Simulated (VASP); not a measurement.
# Ga2AgAs2 in VASP: single point with PBE+D3(BJ)

Aim: the single point of Ga2AgAs2 with PBE+D3(BJ).

Everything below comes from runs of VASP 6.6.1. Logs are shortened: lines on timing, memory, paths and dates and some standing lists are left out, and cuts for length are marked.

### 1 The cell of the first run

The cell holds a slab with vacuum, 5 atoms: a = 4.014 Å, b = 4.014 Å, c = 21.670 Å, α = 90.00°, β = 90.00°, γ = 90.00°.

### 2 Single point, PBE+D3(BJ), collinear spin

INCAR

```
PREC = Accurate ; ENCUT = 520
EDIFF = 1E-6 ; ISMEAR = 0
SIGMA = 0.05 ; LREAL = False
LASPH = True ; NELM = 150
ALGO = Normal ; ISIF = 2
LWAVE = False ; LCHARG = False
ISPIN = 2 ; MAGMOM = 0 0 0 0 1
LORBIT = 11 ; LMAXMIX = 4
LDIPOL = True ; IDIPOL = 3
DIPOL = 0.5 0.5 0.329 ; GGA = PE
IVDW = 12 ; NBANDS = 36
```

KPOINTS

```
Automatic mesh
0
Gamma
  7 7 1
```

POSCAR

```
Ga2AgAs2
1.0
    4.0137031117      0.0000000000      0.0000000000
    0.0000000000      4.0137031117      0.0000000000
    0.0000000000      0.0000000000     21.6700524369
As Ga Ag
2 2 1
Direct
    0.0000000000      0.5000000000      0.1845865400
    0.5000000000      0.0000000000      0.3212717630
    0.5000000000      0.5000000000      0.2500713074
    0.0000000000      0.0000000000      0.3862497546
    0.5000000000      0.0000000000      0.5016163421
```

Potentials or basis: VASP PAW PBE potentials, release 64 (As, Ga_d, Ag).

Command:

```console
$ cat potpaw_PBE.64/As/POTCAR potpaw_PBE.64/Ga_d/POTCAR potpaw_PBE.64/Ag/POTCAR > POTCAR
$ mpirun -np 1 vasp_std > vasp.out
```

OUTCAR:

```text
PREC = Accurate
   ENCUT = 520
   EDIFF = 1E-6
   ISMEAR = 0
   LREAL = False
   LASPH = True
   NELM = 150
   ISIF = 2
   ISPIN = 2
   LORBIT = 11
   GGA = PE
   IVDW = 12
 IVDW          = 12

 ion  position               nearest neighbor table
   1  0.000  0.500  0.185-   3 2.46   3 2.46
   2  0.500  0.000  0.321-   4 2.45   4 2.45   3 2.53   3 2.53
   3  0.500  0.500  0.250-   1 2.46   1 2.46   2 2.53   2 2.53
   4  0.000  0.000  0.386-   2 2.45   2 2.45   5 3.21   5 3.21
   5  0.500  0.000  0.502-   4 3.21   4 3.21

  LATTYP: Found a simple tetragonal cell.
 ALAT       =     4.0137031117
 C/A-ratio  =     5.3990172750

  Lattice vectors:

 A1 = (   4.0137031117,   0.0000000000,   0.0000000000)
 A2 = (   0.0000000000,   4.0137031117,   0.0000000000)
 A3 = (   0.0000000000,   0.0000000000,  21.6700524369)

Analysis of symmetry for initial positions (statically):
=====================================================================
 Subroutine PRICEL returns:
 Original cell was already a primitive cell.

 Routine SETGRP: Setting up the symmetry group for a
 simple tetragonal supercell.

 Subroutine GETGRP returns: Found  4 space group operations
 (whereof  4 operations were pure point group operations)
 out of a pool of 16 trial point group operations.

The static configuration has the point symmetry C_2v.

Analysis of symmetry for dynamics (positions and initial velocities):
=====================================================================
 Subroutine PRICEL returns:
 Original cell was already a primitive cell.

 Routine SETGRP: Setting up the symmetry group for a
 simple tetragonal supercell.

 Subroutine GETGRP returns: Found  4 space group operations
 (whereof  4 operations were pure point group operations)
 out of a pool of 16 trial point group operations.

The dynamic configuration has the point symmetry C_2v.

Analysis of structural, dynamic, and magnetic symmetry:
=====================================================================
 Subroutine PRICEL returns:
 Original cell was already a primitive cell.

 Routine SETGRP: Setting up the symmetry group for a
 simple tetragonal supercell.

 Subroutine GETGRP returns: Found  4 space group operations
 (whereof  4 operations were pure point group operations)
 out of a pool of 16 trial point group operations.

The overall configuration has the point symmetry C_2v.

 Subroutine INISYM returns: Found  4 space group operations
 (whereof  4 operations are pure point group operations),
 and found     1 'primitive' translations

----------------------------------------------------------------------------------------

                                     Primitive cell

  volume of cell :     349.1005

  direct lattice vectors                    reciprocal lattice vectors
     4.013703112  0.000000000  0.000000000     0.249146479  0.000000000  0.000000000
     0.000000000  4.013703112  0.000000000     0.000000000  0.249146479  0.000000000
     0.000000000  0.000000000 21.670052437     0.000000000  0.000000000  0.046146635

  length of vectors
     4.013703112  4.013703112 21.670052437     0.249146479  0.249146479  0.046146635

  position of ions in fractional coordinates (direct lattice)
     0.000000000  0.500000000  0.184586540
     0.500000000  0.000000000  0.321271763
     0.500000000  0.500000000  0.250071307
     0.000000000  0.000000000  0.386249755
     0.500000000  0.000000000  0.501616342

  ion indices of the primitive-cell ions
   primitive index   ion index
                 1           1
                 2           2
                 3           3
                 4           4
                 5           5

----------------------------------------------------------------------------------------

 KPOINTS: Automatic mesh

Automatic generation of k-mesh.
[... 26 lines left out ...]
  0.285714  0.000000  0.000000      2.000000
  0.000000  0.285714  0.000000      2.000000
  0.428571  0.000000  0.000000      2.000000
[... 8 lines left out ...]
 -0.285714  0.428571  0.000000      4.000000
  0.428571  0.428571  0.000000      4.000000
   k-points           NKPTS =     16   k-points in BZ     NKDIM =     16   number of bands    NBANDS=     36
   number of dos      NEDOS =    301   number of ions     NIONS =      5
   total plane-waves  NPLWV = 145800
   dimension x,y,z NGX =    30 NGY =   30 NGZ =  162
   dimension x,y,z NGXF=    60 NGYF=   60 NGZF=  324
   ions per type =               2   2   1
   NGX,Y,Z   is equivalent  to a cutoff of  12.43, 12.43, 12.43 a.u.
   NGXF,Y,Z  is equivalent  to a cutoff of  24.85, 24.85, 24.86 a.u.
 SYSTEM =  unknown system
   PREC   = accura    normal or accurate (medium, high low for compatibility)
   ISTART =      0    job   : 0-new  1-cont  2-samecut
   ICHARG =      2    charge: 1-file 2-atom 10-const
   ISPIN  =      2    spin polarized calculation?
   LNONCOLLINEAR =      F non collinear calculations
   LSORBIT =      F    spin-orbit coupling
   LASPH  =      T    aspherical Exc in radial PAW
   ENCUT  =  520.0 eV  38.22 Ry    6.18 a.u.   7.46  7.46 40.29*2*pi/ulx,y,z
   NELM   =    150;   NELMIN=  2; NELMDL= -5     # of ELM steps
   EDIFF  = 0.1E-05   stopping-criterion for ELM
   LREAL  =      F    real-space projection
   EDIFFG = 0.1E-04   stopping-criterion for IOM
   NSW    =      0    number of steps for IOM
   IBRION =     -1    ionic relax: 0-MD 1-quasi-New 2-CG
   NFREE  =      0    steps in history (QN), initial steepest desc. (CG)
   ISIF   =      2    stress and relaxation
   ISYM   =      2    0-nonsym 1-usesym 2-fastsym
   POTIM  = 0.5000    time-step for ionic-motion
   TEBEG  =    0.0;   TEEND  =   0.0 temperature during run
   PSTRESS=    0.0 pullay stress
   NELECT =      47.0000    total number of electrons
   NUPDOWN=      -1.0000    fix difference up-down
   EMIN   =  10.00;   EMAX   =-10.00  energy-range for DOS
   EFERMI =   0.00;   METHOD = LEGACY
   ISMEAR =     0;   SIGMA  =   0.05  broadening in eV -4-tet -1-fermi 0-gaus
   EFERMI_NEDOS =   21; number of points for ismear=-14 and -15
   IALGO  =     38    algorithm
   IMIX   =      4    mixing-type and parameters
     AMIX     =   0.40;   BMIX     =  1.00
     AMIX_MAG =   1.60;   BMIX_MAG =  1.00
  volume/ion in A,a.u.               =      69.82       471.17
  Fermi-wavevector in a.u.,A,eV,Ry     =   0.839055  1.585585  9.578691  0.704014
  Thomas-Fermi vector in A             =   1.953211
   LORBIT       =     11    0 simple, 1 ext, 2 COOP (PROOUT), +10 PAW based schemes
   GGA     = PE    functional components
   LHFCALC =     F    Hartree Fock is set to
   AEXX    =    0.0000 exact exchange contribution
   IVDW    =    12    specifies the selected vdW correction
   LEPSILON=     F    determine dielectric tensor
   LRPA    =     F    only Hartree local field effects (RPA)
 spin polarized calculation
 Gauss-broadening in eV      SIGMA  =   0.05
  energy-cutoff  :      520.00
  volume of cell :      349.10
 maximum number of plane-waves:      9449
 NGX is ok and might be reduce to    30

 dipolmoment           0.000000      0.000000      0.000012 electrons x Angstroem

 number of electron      47.0000003 magnetization       0.1397424

 dipolmoment           0.000000      0.000000     -0.128832 electrons x Angstroem

 Free energy of the ion-electron system (eV)
  ---------------------------------------------------
  ext. energy  EPLUGINS =         0.00000000
  ---------------------------------------------------
  free energy    TOTEN  =       -15.51618651 eV

  energy without entropy =      -15.51275912  energy(sigma->0) =      -15.51447282

 E-fermi :  -2.0526     XC(G=0):  -4.1937

 val. band max:       -2.0548415731   @ k =  -0.1429   0.2857   0.0000
 cond. band min:      -2.0514954465   @ k =   0.2857   0.2857   0.0000
 fundamental gap:      0.0033461266
 Fermi energy:        -2.0526067249

 spin component 1

 k-point     1 :       0.0000    0.0000    0.0000
  band No.  band energies     occupation
      1     -16.9360      1.00000
      2     -16.8350      1.00000
      3     -16.8228      1.00000
      4     -16.7727      1.00000
      5     -16.7421      1.00000
      6     -16.3465      1.00000
[... 597 lines left out ...]
     34       4.7657      0.00000
     35       5.2974      0.00000
 Fermi energy:        -2.0526067249

 spin component 2

 k-point     1 :       0.0000    0.0000    0.0000
  band No.  band energies     occupation
      1     -16.9355      1.00000
      2     -16.8345      1.00000
      3     -16.8224      1.00000
      4     -16.7713      1.00000
      5     -16.7408      1.00000
      6     -16.3462      1.00000
[... 597 lines left out ...]
     34       4.7834      0.00000
     35       5.3059      0.00000
 [bands above 35 left out]

------------------------ aborting loop because EDIFF is reached ----------------------------------------

 vacuum level on the upper side and lower side of the slab       (xc-potential included)        -0.709         0.702

 Edisp (eV)   -1.03860

 E8    (eV) :    -0.4782

  FORCE on cell =-STRESS in cart. coord.  units (eV):
  Direction    XX          YY          ZZ          XY          YZ          ZX
  --------------------------------------------------------------------------------------
  -------------------------------------------------------------------------------------
  Total      -3.13743    -3.23385    -1.84900     0.00000     0.00000     0.00000
  in kB     -14.39907   -14.84156    -8.48589     0.00000     0.00000     0.00000
  external pressure =      -12.58 kB  Pullay stress =        0.00 kB

 VOLUME and BASIS-vectors are now :
 -----------------------------------------------------------------------------
  energy-cutoff  :      520.00
  volume of cell :      349.10
      direct lattice vectors                 reciprocal lattice vectors
     4.013703112  0.000000000  0.000000000     0.249146479  0.000000000  0.000000000
     0.000000000  4.013703112  0.000000000     0.000000000  0.249146479  0.000000000
     0.000000000  0.000000000 21.670052437     0.000000000  0.000000000  0.046146635

 POSITION                                       TOTAL-FORCE (eV/Angst)
 -----------------------------------------------------------------------------------
      0.00000      2.00685      4.00000         0.000000      0.000000      0.171455
      2.00685      0.00000      6.96198         0.000000      0.000000     -0.254962
      2.00685      2.00685      5.41906         0.000000      0.000000     -0.087189
      0.00000      0.00000      8.37005         0.000000      0.000000      0.851172
      2.00685      0.00000     10.87005         0.000000      0.000000     -0.680475
 -----------------------------------------------------------------------------------
    total drift:                                0.000000      0.000000      0.000353

  FREE ENERGIE OF THE ION-ELECTRON SYSTEM (eV)
  ---------------------------------------------------
  free  energy   TOTEN  =       -16.5547863809 eV

  energy  without entropy=      -16.5513589875  energy(sigma->0) =      -16.55307268

 vacuum level on the upper side and lower side of the slab         2.249         3.626

 total charge

# of ion       s       p       d       tot
------------------------------------------
    1        1.289   1.353   0.018   2.660
    2        1.238   1.523   0.031   2.792
    3        0.906   0.740   9.981  11.628
    4        0.995   0.561   9.950  11.506
    5        0.333   0.043   9.288   9.664
--------------------------------------------------
tot          4.761   4.221  29.268  38.250

 magnetization (x)

# of ion       s       p       d       tot
------------------------------------------
    1        0.001   0.044   0.000   0.046
    2        0.000   0.006   0.000   0.007
    3       -0.001  -0.001   0.001  -0.001
    4       -0.000   0.003   0.000   0.004
    5        0.004   0.001   0.000   0.005
--------------------------------------------------
tot          0.005   0.054   0.002   0.060
```

Run time: 10 min. Hardware: 1 thread of Intel Xeon (Emerald Rapids), shared host; peak memory 0.69 GiB.

Results:

```
Free energy                                           : -16.5548 eV
Largest force                                         : 0.851 eV/Å
Net moment                                            : 0.14 μB per cell
Site moments                                          : As +0.05, +0.01; Ga -0.00, +0.00; Ag +0.01 μB
Valence electrons inside the program's atomic spheres : As 2.66, 2.79; Ga 11.63, 11.51; Ag 9.66
Dispersion energy per atom                            : -0.208 eV
```

Forces in eV/Å, atoms in the order of the input:
```
As   0.000  0.000  0.171
As   0.000  0.000 -0.255
Ga   0.000  0.000 -0.087
Ga   0.000  0.000  0.851
Ag   0.000  0.000 -0.680
```

Levels at points of the mesh, in eV from the Fermi level:
Spin up:
```
           k point  band 21  band 22  band 23  band 24  band 25  band 26
(0.00, 0.00, 0.00)    -1.39    -1.01    -0.31     0.88     0.89     2.10
```
Spin down:
```
           k point  band 20  band 21  band 22  band 23  band 24  band 25  band 26  band 27
(0.00, 0.00, 0.00)    -1.66    -1.37    -0.99    -0.28     0.91     1.00     2.11     2.59
```
